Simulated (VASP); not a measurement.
Se: single point with r2SCAN

The system is Se.

```
Se
1.0
     0.00000    3.14505    3.14505
     3.14505    0.00000    3.14505
     3.14505    3.14505    0.00000
Se
2
Direct
  0.12500 0.12500 0.12500
  0.87500 0.87500 0.87500
```

This isn't the form of Se at room conditions, which is trigonal, of chains.

```json
{
  "Program": "VASP 6.6.1",
  "Task": "single point",
  "Functional": "r2SCAN",
  "Potentials or basis": "VASP PAW PBE potentials, release 64 (Se)",
  "Cutoff": "520 eV",
  "k mesh": "14 × 14 × 14",
  "Occupations": "fermi-dirac, width 0.1 eV",
  "Spin": "no spin polarisation",
  "Dipole correction": "no",
  "Further INCAR settings": "ALGO = Normal; EDIFF = 1e-06; NBANDS = 13"
}
```

```
Pressure               : -0.1 GPa
Band gap on the k mesh : zero (bands 6 and 7 overlap by 1.14 eV)
```

Levels at points of the mesh, in eV from the Fermi level:
```
           k point  band 4  band 5  band 6  band 7  band 8  band 9
(0.00, 0.00, 0.00)   -3.67   -3.67   -0.82   -0.82   -0.82    4.74
(0.50, 0.00, 0.00)   -4.41   -4.29    0.31    0.31    1.81    7.19
(0.50, 0.50, 0.00)   -5.22   -2.00   -2.00    2.28    2.28    6.58
```

Wall time 100 s on 1 thread of Intel(R) Xeon(R) 6975P-C (Granite Rapids) (shared host), peak memory 0.25 GiB.

Caveat: the PAW data sets were made with another functional, which shifts forces and pressure a little.
